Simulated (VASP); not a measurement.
# Co (P6_3/mmc) in VASP: single point with PBE

Aim: the single point of Co with PBE.

Everything below comes from runs of VASP 6.6.1. Logs are shortened: lines on timing, memory, paths and dates and some standing lists are left out, and cuts for length are marked.

### Step 1. The cell of the first run

The structure is hexagonal, space group P6_3/mmc (No. 194). Conventional cell: a = 2.503 Å, b = 2.503 Å, c = 4.063 Å, α = 90.00°, β = 90.00°, γ = 120.00°. Within 3.3 Å of Co (site symmetry -6m2) lie 12 Co at 2.49 to 2.50 Å.

### Step 2. Single point, PBE, non-collinear spin, typed start

The input, INCAR:

```
PREC     = Accurate       # precision mode
ENCUT    = 600            # plane-wave cutoff, eV
EDIFF    = 1E-6           # SCF threshold, eV
ISMEAR   = 0              # smearing method
SIGMA    = 0.1            # smearing width, eV
LREAL    = False          # projectors in reciprocal space
LASPH    = True           # aspherical terms in the spheres
NELM     = 200            # most SCF steps
ALGO     = Normal         # electronic algorithm
ISIF     = 2              # what is computed and relaxed
LWAVE    = False          # write WAVECAR
LCHARG   = False          # write CHGCAR
LNONCOLLINEAR= True           # non-collinear magnetism
MAGMOM   = 0 0 1.8 0 0 1.8 # initial moments
LORBIT   = 11             # projections on sites
LMAXMIX  = 4              # l up to which the mixer works
GGA      = PE             # functional
NBANDS   = 30             # bands
GGA_COMPAT= False
```

The input, KPOINTS:

```
Automatic mesh
0
Gamma
  4 4 2
```

The input, POSCAR:

```
Co
1.0
    2.5032135684      0.0000000000      0.0000000000
   -1.2516067842      2.1678465411      0.0000000000
    0.0000000000      0.0000000000      4.0628544116
Co
2
Direct
    0.3333333330      0.6666666670      0.2500000000
    0.6666666670      0.3333333330      0.7500000000
```

Potentials or basis: VASP PAW PBE potentials, release 64 (Co).

Launch:

```sh
$ cat potpaw_PBE.64/Co/POTCAR > POTCAR
$ mpirun -np 1 vasp_ncl > vasp.out
```

OUTCAR:

```text
PREC = Accurate
   ENCUT = 600
   EDIFF = 1E-6
   ISMEAR = 0
   LREAL = False
   LASPH = True
   NELM = 200
   ISIF = 2
   LNONCOLLINEAR = True
   LORBIT = 11
   GGA = PE

 ion  position               nearest neighbor table
   1  0.333  0.667  0.250-   2 2.49   2 2.49   2 2.49   2 2.49   2 2.49   2 2.49
   2  0.667  0.333  0.750-   1 2.49   1 2.49   1 2.49   1 2.49   1 2.49   1 2.49

  LATTYP: Found a hexagonal cell.
 ALAT       =     2.5032135684
 C/A-ratio  =     1.6230554448

  Lattice vectors:

 A1 = (   2.5032135684,   0.0000000000,   0.0000000000)
 A2 = (  -1.2516067842,   2.1678465411,   0.0000000000)
 A3 = (   0.0000000000,   0.0000000000,   4.0628544116)

Analysis of symmetry for initial positions (statically):
=====================================================================
 Subroutine PRICEL returns:
 Original cell was already a primitive cell.

 Routine SETGRP: Setting up the symmetry group for a
 hexagonal supercell.

 Subroutine GETGRP returns: Found 24 space group operations
 (whereof 12 operations were pure point group operations)
 out of a pool of 24 trial point group operations.

The static configuration has the point symmetry D_3d.
 The point group associated with its full space group is D_6h.

Analysis of symmetry for dynamics (positions and initial velocities):
=====================================================================
 Subroutine PRICEL returns:
 Original cell was already a primitive cell.

 Routine SETGRP: Setting up the symmetry group for a
 hexagonal supercell.

 Subroutine GETGRP returns: Found 24 space group operations
 (whereof 12 operations were pure point group operations)
 out of a pool of 24 trial point group operations.

The dynamic configuration has the point symmetry D_3d.
 The point group associated with its full space group is D_6h.

Analysis of structural, dynamic, and magnetic symmetry:
=====================================================================
 Subroutine PRICEL returns:
 Original cell was already a primitive cell.

 Routine SETGRP: Setting up the symmetry group for a
 hexagonal supercell.

 Subroutine GETGRP returns: Found 12 space group operations
 (whereof  6 operations were pure point group operations)
 out of a pool of 24 trial point group operations.

The overall configuration has the point symmetry S_6 .
 The point group associated with its full space group is C_6h.

 Subroutine INISYM returns: Found 12 space group operations
 (whereof  6 operations are pure point group operations),
 and found     1 'primitive' translations

----------------------------------------------------------------------------------------

                                     Primitive cell

  volume of cell :      22.0474

  direct lattice vectors                    reciprocal lattice vectors
     2.503213568  0.000000000  0.000000000     0.399486489  0.230643632  0.000000000
    -1.251606784  2.167846541  0.000000000     0.000000000  0.461287264  0.000000000
     0.000000000  0.000000000  4.062854412     0.000000000  0.000000000  0.246132374

  length of vectors
     2.503213568  2.503213568  4.062854412     0.461287264  0.461287264  0.246132374

  position of ions in fractional coordinates (direct lattice)
     0.333333333  0.666666667  0.250000000
     0.666666667  0.333333333  0.750000000

  ion indices of the primitive-cell ions
   primitive index   ion index
                 1           1
                 2           2

----------------------------------------------------------------------------------------

 KPOINTS: Automatic mesh

Automatic generation of k-mesh.
 Grid dimensions read from file:
 generate k-points for:    4    4    2

 Generating k-lattice:

  Cartesian coordinates                     Fractional coordinates (reciprocal lattice)
     0.099871622  0.057660908  0.000000000     0.250000000 -0.000000000  0.000000000
     0.000000000  0.115321816  0.000000000     0.000000000  0.250000000  0.000000000
     0.000000000  0.000000000  0.123066187     0.000000000  0.000000000  0.500000000

  Length of vectors
     0.115321816  0.115321816  0.123066187

  Shift w.r.t. Gamma in fractional coordinates (k-lattice)
     0.000000000  0.000000000  0.000000000

 Subroutine IBZKPT returns following result:
 ===========================================

 Found      8 irreducible k-points:

 Following reciprocal coordinates:
            Coordinates               Weight
  0.000000  0.000000  0.000000      1.000000
  0.250000 -0.000000  0.000000      6.000000
  0.500000 -0.000000  0.000000      3.000000
  0.250000  0.250000  0.000000      6.000000
  0.000000  0.000000  0.500000      1.000000
  0.250000 -0.000000  0.500000      6.000000
  0.500000 -0.000000  0.500000      3.000000
  0.250000  0.250000  0.500000      6.000000
   k-points           NKPTS =      8   k-points in BZ     NKDIM =      8   number of bands    NBANDS=     30
   number of dos      NEDOS =    301   number of ions     NIONS =      2
   total plane-waves  NPLWV =  12800
   dimension x,y,z NGX =    20 NGY =   20 NGZ =   32
   dimension x,y,z NGXF=    40 NGYF=   40 NGZF=   64
   ions per type =               2
   NGX,Y,Z   is equivalent  to a cutoff of  13.28, 13.28, 13.09 a.u.
   NGXF,Y,Z  is equivalent  to a cutoff of  26.57, 26.57, 26.19 a.u.
 SYSTEM =  unknown system
   PREC   = accura    normal or accurate (medium, high low for compatibility)
   ISTART =      0    job   : 0-new  1-cont  2-samecut
   ICHARG =      2    charge: 1-file 2-atom 10-const
   ISPIN  =      1    spin polarized calculation?
   LNONCOLLINEAR =      T non collinear calculations
   LSORBIT =      F    spin-orbit coupling
   LASPH  =      T    aspherical Exc in radial PAW
   ENCUT  =  600.0 eV  44.10 Ry    6.64 a.u.   5.00  5.00  8.11*2*pi/ulx,y,z
   NELM   =    200;   NELMIN=  2; NELMDL= -5     # of ELM steps
   EDIFF  = 0.1E-05   stopping-criterion for ELM
   LREAL  =      F    real-space projection
   EDIFFG = 0.1E-04   stopping-criterion for IOM
   NSW    =      0    number of steps for IOM
   IBRION =     -1    ionic relax: 0-MD 1-quasi-New 2-CG
   NFREE  =      0    steps in history (QN), initial steepest desc. (CG)
   ISIF   =      2    stress and relaxation
   ISYM   =      2    0-nonsym 1-usesym 2-fastsym
   POTIM  = 0.5000    time-step for ionic-motion
   TEBEG  =    0.0;   TEEND  =   0.0 temperature during run
   PSTRESS=    0.0 pullay stress
   NELECT =      18.0000    total number of electrons
   NUPDOWN=      -1.0000    fix difference up-down
   EMIN   =  10.00;   EMAX   =-10.00  energy-range for DOS
   EFERMI =   0.00;   METHOD = LEGACY
   ISMEAR =     0;   SIGMA  =   0.10  broadening in eV -4-tet -1-fermi 0-gaus
   EFERMI_NEDOS =   21; number of points for ismear=-14 and -15
   IALGO  =     38    algorithm
   IMIX   =      4    mixing-type and parameters
     AMIX     =   0.40;   BMIX     =  1.00
     AMIX_MAG =   1.60;   BMIX_MAG =  1.00
  volume/ion in A,a.u.               =      11.02        74.39
  Fermi-wavevector in a.u.,A,eV,Ry     =   1.530076  2.891425 31.853056  2.341134
  Thomas-Fermi vector in A             =   2.637609
   LORBIT       =     11    0 simple, 1 ext, 2 COOP (PROOUT), +10 PAW based schemes
   GGA     = PE    functional components
   LHFCALC =     F    Hartree Fock is set to
   AEXX    =    0.0000 exact exchange contribution
   IVDW    =     0    specifies the selected vdW correction
   LEPSILON=     F    determine dielectric tensor
   LRPA    =     F    only Hartree local field effects (RPA)
 Gauss-broadening in eV      SIGMA  =   0.10
  energy-cutoff  :      600.00
  volume of cell :       22.05
 maximum number of plane-waves:      1488
 NGX is ok and might be reduce to    20

 number of electron      17.9999997 magnetization       0.0000000      0.0000000      3.3737758

 number of electron      17.9999997 magnetization      -0.0000000      0.0000000      3.3737656

 number of electron      17.9999997 magnetization      -0.0000000     -0.0000000      3.3737656

 Free energy of the ion-electron system (eV)
  ---------------------------------------------------
  ext. energy  EPLUGINS =         0.00000000
  ---------------------------------------------------
  free energy    TOTEN  =       -14.04023207 eV

  energy without entropy =      -14.03035969  energy(sigma->0) =      -14.03529588

 E-fermi :  10.0548     XC(G=0): -13.3023

 val. band max:        9.9691005111   @ k =   0.0000   0.0000   0.0000
 cond. band min:      10.0688131577   @ k =   0.5000  -0.0000   0.5000
 fundamental gap:      0.0997126466
 Fermi energy:        10.0548046285

 k-point     1 :       0.0000    0.0000    0.0000
  band No.  band energies     occupation
      1       1.1945      1.00000
      2       1.2384      1.00000
      3       4.9608      1.00000
      4       5.9991      1.00000
      5       7.4218      1.00000
      6       7.4905      1.00000
[... 22 lines left out ...]
     29      34.3557      0.00000
     30      34.3557      0.00000

 k-point     2 :       0.2500   -0.0000    0.0000
  band No.  band energies     occupation
      1       3.1888      1.00000
      2       3.2794      1.00000
      3       5.7525      1.00000
      4       6.6196      1.00000
      5       6.8303      1.00000
      6       7.0071      1.00000
[... 22 lines left out ...]
     29      27.8307      0.00000
     30      28.1375      0.00000

 k-point     3 :       0.5000   -0.0000    0.0000
  band No.  band energies     occupation
      1       5.3644      1.00000
      2       5.3711      1.00000
      3       5.7013      1.00000
      4       6.2879      1.00000
      5       6.6156      1.00000
      6       6.9370      1.00000
[... 22 lines left out ...]
     29      22.6142      0.00000
     30      23.2055      0.00000

 k-point     4 :       0.2500    0.2500    0.0000
  band No.  band energies     occupation
      1       5.7020      1.00000
      2       5.9281      1.00000
      3       6.2136      1.00000
      4       6.2633      1.00000
      5       6.2665      1.00000
      6       7.1930      1.00000
[... 22 lines left out ...]
     29      20.2726      0.00000
     30      20.7707      0.00000

 k-point     5 :       0.0000    0.0000    0.5000
  band No.  band energies     occupation
      1       3.4046      1.00000
      2       3.4046      1.00000
      3       3.5179      1.00000
      4       3.5179      1.00000
      5       7.1320      1.00000
      6       7.1320      1.00000
[... 22 lines left out ...]
     29      32.3826      0.00000
     30      32.3826      0.00000

 k-point     6 :       0.2500   -0.0000    0.5000
  band No.  band energies     occupation
      1       4.8229      1.00000
      2       4.8229      1.00000
      3       5.1356      1.00000
      4       5.1356      1.00000
      5       6.6375      1.00000
      6       6.6375      1.00000
[... 22 lines left out ...]
     29      26.5389      0.00000
     30      26.5389      0.00000

 k-point     7 :       0.5000   -0.0000    0.5000
  band No.  band energies     occupation
      1       5.1601      1.00000
      2       5.1601      1.00000
      3       6.2079      1.00000
      4       6.2079      1.00000
      5       6.3497      1.00000
      6       6.3497      1.00000
[... 22 lines left out ...]
     29      28.1934      0.00000
     30      28.1934      0.00000

 k-point     8 :       0.2500    0.2500    0.5000
  band No.  band energies     occupation
      1       5.7600      1.00000
      2       5.7600      1.00000
      3       6.7512      1.00000
      4       6.7512      1.00000
      5       6.7799      1.00000
      6       6.7799      1.00000
[... 22 lines left out ...]
     29      21.3920      0.00000
     30      21.3920      0.00000

------------------------ aborting loop because EDIFF is reached ----------------------------------------

  FORCE on cell =-STRESS in cart. coord.  units (eV):
  Direction    XX          YY          ZZ          XY          YZ          ZX
  --------------------------------------------------------------------------------------
  -------------------------------------------------------------------------------------
  Total       -0.4887035     -0.4887035      0.0182344      0.0000002      0.0000000      0.0000000
  in kB      -35.5138945    -35.5138945      1.3250839      0.0000139      0.0000000      0.0000000
  external PRESSURE =     -23.2342350 kB  Pullay stress =       0.0000000 kB

 VOLUME and BASIS-vectors are now :
 -----------------------------------------------------------------------------
  energy-cutoff  :      600.00
  volume of cell :       22.05
      direct lattice vectors                 reciprocal lattice vectors
     2.503213568  0.000000000  0.000000000     0.399486489  0.230643632  0.000000000
    -1.251606784  2.167846541  0.000000000     0.000000000  0.461287264  0.000000000
     0.000000000  0.000000000  4.062854412     0.000000000  0.000000000  0.246132374

 POSITION                                       TOTAL-FORCE (eV/Angst)
 -----------------------------------------------------------------------------------
     -0.00000      1.44523      1.01571         0.000000     -0.000000      0.000000
      1.25161      0.72262      3.04714        -0.000000      0.000000     -0.000000
 -----------------------------------------------------------------------------------
    total drift:                               -0.000000      0.000000     -0.000000

  FREE ENERGIE OF THE ION-ELECTRON SYSTEM (eV)
  ---------------------------------------------------
  free  energy   TOTEN  =       -14.0402320655 eV

  energy  without entropy=      -14.0303596863  energy(sigma->0) =      -14.03529588

 total charge

# of ion       s       p       d       tot
------------------------------------------
    1        0.486   0.493   7.269   8.247
    2        0.486   0.493   7.269   8.247
--------------------------------------------------
tot          0.971   0.985  14.538  16.494

 magnetization (x)

# of ion       s       p       d       tot
------------------------------------------
    1        0.000   0.000   0.000   0.000
    2        0.000  -0.000   0.000   0.000
--------------------------------------------------
tot          0.000  -0.000   0.000   0.000

 magnetization (y)

# of ion       s       p       d       tot
------------------------------------------
    1        0.000   0.000   0.000   0.000
    2        0.000   0.000  -0.000   0.000
--------------------------------------------------
tot          0.000   0.000   0.000   0.000

 magnetization (z)

# of ion       s       p       d       tot
------------------------------------------
    1       -0.011  -0.036   1.747   1.700
    2       -0.011  -0.036   1.747   1.700
--------------------------------------------------
tot         -0.022  -0.072   3.494   3.400
```

It took 62 s on 1 thread of Intel Xeon 8481C, shared host; peak memory 0.2 GiB.

Results:

* Free energy: -14.0402 eV
* Pressure: -2.3 GPa
* Band gap on the k mesh: zero (bands 18 and 19 overlap by 2.16 eV)
* Net moment: 3.37 μB per cell
* Valence electrons inside the program's atomic spheres: Co 8.25

Moments on the atoms (μB; x, y, z):
```
Co  0.00 0.00 1.70
Co  0.00 0.00 1.70
```

Caveat: the k points lie up to 0.77 Å⁻¹ apart, too coarse for converged energies and pressures of a metal.

The gap in the log of VASP goes by the Fermi energy; the results here count the filled bands.